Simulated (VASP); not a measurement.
# MnCd (Fm-3m) in VASP: single point with PBEsol

Aim: the single point of MnCd with PBEsol.

All numbers are computed with VASP 6.6.1; they aren't measurements. Logs are shortened: lines on timing, memory, paths and dates and some standing lists are left out, and cuts for length are marked.

### 1 The cell of the first run

The structure is cubic, space group Fm-3m (No. 225). Conventional cell: a = 5.349 Å, b = 5.349 Å, c = 5.349 Å, α = 90.00°, β = 90.00°, γ = 90.00°. Cd (site symmetry m-3m) has 6 Mn at 2.67 Å within 3.5 Å. Within 3.5 Å of Mn (site symmetry m-3m) lie 6 Cd at 2.67 Å.

### 2 Single point, PBEsol, non-collinear spin, typed start, spin-orbit coupling

File INCAR:

```
SYSTEM = MnCd
PREC = Accurate
ENCUT = 500
EDIFF = 1E-6
ISMEAR = -1
SIGMA = 0.1
LREAL = .False.
LASPH = .True.
NELM = 200
ALGO = Normal
ISIF = 2
LWAVE = .False.
LCHARG = .False.
MAGMOM = 0 0 0 -4.412 0.607 -0.646
LORBIT = 11
LSORBIT = .True.
GGA_COMPAT = .False.
LORBMOM = .True.
LMAXMIX = 4
GGA = PS
NBANDS = 37
```

File KPOINTS:

```
Automatic mesh
0
Gamma
  8 8 8
  0 0 0
```

File POSCAR:

```
MnCd
1.0
    0.0000000000      2.6745534100      2.6745534100
    2.6745534100      0.0000000000      2.6745534100
    2.6745534100      2.6745534100      0.0000000000
Cd Mn
1 1
Direct
    0.5000000000      0.5000000000      0.5000000000
    0.0000000000      0.0000000000      0.0000000000
```

Potentials or basis: VASP PAW PBE potentials, release 64 (Cd, Mn_pv).

Started as:

```
> cat potpaw_PBE.64/Cd/POTCAR potpaw_PBE.64/Mn_pv/POTCAR > POTCAR
> mpirun -np 1 vasp_ncl > vasp.out
```

OUTCAR:

```text
SYSTEM = MnCd
   PREC = Accurate
   ENCUT = 500
   EDIFF = 1E-6
   ISMEAR = -1
   LREAL = .False.
   LASPH = .True.
   NELM = 200
   ISIF = 2
   LORBIT = 11
   LSORBIT = .True.
   GGA = PS

 ion  position               nearest neighbor table
   1  0.500  0.500  0.500-   2 2.67   2 2.67   2 2.67   2 2.67   2 2.67   2 2.67
   2  0.000  0.000  0.000-   1 2.67   1 2.67   1 2.67   1 2.67   1 2.67   1 2.67

  LATTYP: Found a face centered cubic cell.
 ALAT       =     5.3491068200

  Lattice vectors:

 A1 = (   0.0000000000,   2.6745534100,   2.6745534100)
 A2 = (   2.6745534100,   0.0000000000,   2.6745534100)
 A3 = (   2.6745534100,   2.6745534100,   0.0000000000)

Analysis of symmetry for initial positions (statically):
=====================================================================
 Subroutine PRICEL returns:
 Original cell was already a primitive cell.

 Routine SETGRP: Setting up the symmetry group for a
 face centered cubic supercell.

 Subroutine GETGRP returns: Found 48 space group operations
 (whereof 48 operations were pure point group operations)
 out of a pool of 48 trial point group operations.

The static configuration has the point symmetry O_h .

Analysis of symmetry for dynamics (positions and initial velocities):
=====================================================================
 Subroutine PRICEL returns:
 Original cell was already a primitive cell.

 Routine SETGRP: Setting up the symmetry group for a
 face centered cubic supercell.

 Subroutine GETGRP returns: Found 48 space group operations
 (whereof 48 operations were pure point group operations)
 out of a pool of 48 trial point group operations.

The dynamic configuration has the point symmetry O_h .

Analysis of structural, dynamic, and magnetic symmetry:
=====================================================================
 Subroutine PRICEL returns:
 Original cell was already a primitive cell.

 Routine SETGRP: Setting up the symmetry group for a
 face centered cubic supercell.

 Subroutine GETGRP returns: Found  2 space group operations
 (whereof  2 operations were pure point group operations)
 out of a pool of 48 trial point group operations.

The overall configuration has the point symmetry S_2 .

 Subroutine INISYM returns: Found  2 space group operations
 (whereof  2 operations are pure point group operations),
 and found     1 'primitive' translations
[... 1131 lines left out ...]
      2.67455      2.67455      2.67455         0.000000      0.000000      0.000000
      0.00000      0.00000      0.00000        -0.000000     -0.000000      0.000000
 -----------------------------------------------------------------------------------
    total drift:                                0.000000      0.000000      0.000000

  FREE ENERGIE OF THE ION-ELECTRON SYSTEM (eV)
  ---------------------------------------------------
  free  energy   TOTEN  =        -9.2947106438 eV

  energy  without entropy=       -9.2290505268  energy(sigma->0) =       -9.26188059

 orbital moment (x)

 # of ion     p       d       tot
 ----------------------------------------
  1        -0.003  -0.001  -0.004
  2         0.000   0.003   0.003
 ----------------------------------------
           -0.003   0.002  -0.001

 orbital moment (y)

 # of ion     p       d       tot
 ----------------------------------------
  1         0.000   0.000   0.001
  2        -0.000  -0.000  -0.000
 ----------------------------------------
            0.000  -0.000   0.000

 orbital moment (z)

 # of ion     p       d       tot
 ----------------------------------------
  1        -0.000  -0.000  -0.001
  2         0.000   0.000   0.000
 ----------------------------------------
           -0.000   0.000  -0.000

 Spin-Orbit-Coupling matrix elements

 Ion:    1  E_soc:     -0.0702925
 l=   1
     0.0000000    -0.0041464    -0.0042741
    -0.0041464     0.0000000    -0.0042744
    -0.0042741    -0.0042744     0.0000000
 l=   2
     0.0000000    -0.0014525     0.0000000    -0.0014409    -0.0060000
    -0.0014525     0.0000000    -0.0045793    -0.0014525    -0.0015264
     0.0000000    -0.0045793     0.0000000    -0.0044994     0.0000000
    -0.0014409    -0.0014525    -0.0044994     0.0000000    -0.0015003
    -0.0060000    -0.0015264     0.0000000    -0.0015003     0.0000000
 l=   3
     0.0000000     0.0000000     0.0000000     0.0000000     0.0000000     0.0000000     0.0000000
     0.0000000     0.0000000     0.0000000     0.0000000     0.0000000     0.0000000     0.0000000
     0.0000000     0.0000000     0.0000000     0.0000000     0.0000000     0.0000000     0.0000000
     0.0000000     0.0000000     0.0000000     0.0000000     0.0000000     0.0000000     0.0000000
     0.0000000     0.0000000     0.0000000     0.0000000     0.0000000     0.0000000     0.0000000
     0.0000000     0.0000000     0.0000000     0.0000000     0.0000000     0.0000000     0.0000000
     0.0000000     0.0000000     0.0000000     0.0000000     0.0000000     0.0000000     0.0000000

 Ion:    2  E_soc:     -0.0279420
 l=   1
     0.0000000    -0.0035849    -0.0036020
    -0.0035849     0.0000000    -0.0036020
    -0.0036020    -0.0036020     0.0000000
 l=   2
     0.0000000    -0.0002396     0.0000000    -0.0000763    -0.0011136
    -0.0002396     0.0000000    -0.0002985    -0.0002392    -0.0000995
     0.0000000    -0.0002985     0.0000000    -0.0008381     0.0000000
    -0.0000763    -0.0002392    -0.0008381     0.0000000    -0.0002773
    -0.0011136    -0.0000995     0.0000000    -0.0002773     0.0000000
 l=   3
     0.0000000     0.0000000     0.0000000     0.0000000     0.0000000     0.0000000     0.0000000
     0.0000000     0.0000000     0.0000000     0.0000000     0.0000000     0.0000000     0.0000000
     0.0000000     0.0000000     0.0000000     0.0000000     0.0000000     0.0000000     0.0000000
     0.0000000     0.0000000     0.0000000     0.0000000     0.0000000     0.0000000     0.0000000
     0.0000000     0.0000000     0.0000000     0.0000000     0.0000000     0.0000000     0.0000000
     0.0000000     0.0000000     0.0000000     0.0000000     0.0000000     0.0000000     0.0000000
     0.0000000     0.0000000     0.0000000     0.0000000     0.0000000     0.0000000     0.0000000

 total charge

# of ion       s       p       d       tot
------------------------------------------
    1        0.625   0.391   9.441  10.457
    2        0.292   6.171   5.025  11.489
--------------------------------------------------
tot          0.918   6.562  14.466  21.946

 magnetization (x)

# of ion       s       p       d       tot
------------------------------------------
    1        0.049   0.018  -0.029   0.039
    2       -0.039  -0.011  -3.518  -3.568
--------------------------------------------------
tot          0.011   0.007  -3.547  -3.530

 magnetization (y)

# of ion       s       p       d       tot
------------------------------------------
    1       -0.007  -0.003   0.004  -0.005
    2        0.005   0.002   0.484   0.491
--------------------------------------------------
tot         -0.001  -0.001   0.488   0.486

 magnetization (z)

# of ion       s       p       d       tot
------------------------------------------
    1        0.007   0.003  -0.004   0.006
    2       -0.006  -0.002  -0.515  -0.522
--------------------------------------------------
tot          0.002   0.001  -0.519  -0.517
```

stdout:

```text
POSCAR found type information on POSCAR CdMn
 POSCAR found :  2 types and       2 ions
 scaLAPACK will be used
 -----------------------------------------------------------------------------
|                                                                             |
|                                                                             |
|     You enforced a specific xc type in the INCAR file but a different       |
|     I HOPE YOU KNOW WHAT YOU ARE DOING!                                     |
|                                                                             |
 -----------------------------------------------------------------------------

 LDA part: xc-table for (Slater+PW92), standard interpolation
 POSCAR, INCAR and KPOINTS ok, starting setup
 FFT: planning ... GRIDC
 FFT: planning ... GRID_SOFT
 FFT: planning ... GRID
 WAVECAR not read
 entering main loop
```

Wall time 52 min (1 thread of Intel Xeon 8259CL, shared host); peak memory 0.61 GiB.

Results:

```yaml
Free_energy: -9.2947 eV
Pressure: 1.3 GPa
Net_moment: 3.73 μB per cell
Valence_electrons_inside_the_program's_atomic_spheres: Cd 10.46; Mn 11.49
```

Moments on the atoms (μB; x, y, z):
```
Cd   0.04 -0.01  0.01
Mn  -3.57  0.49 -0.52
```

Caveat: the PAW data sets were made with another functional, which shifts forces and pressure a little.
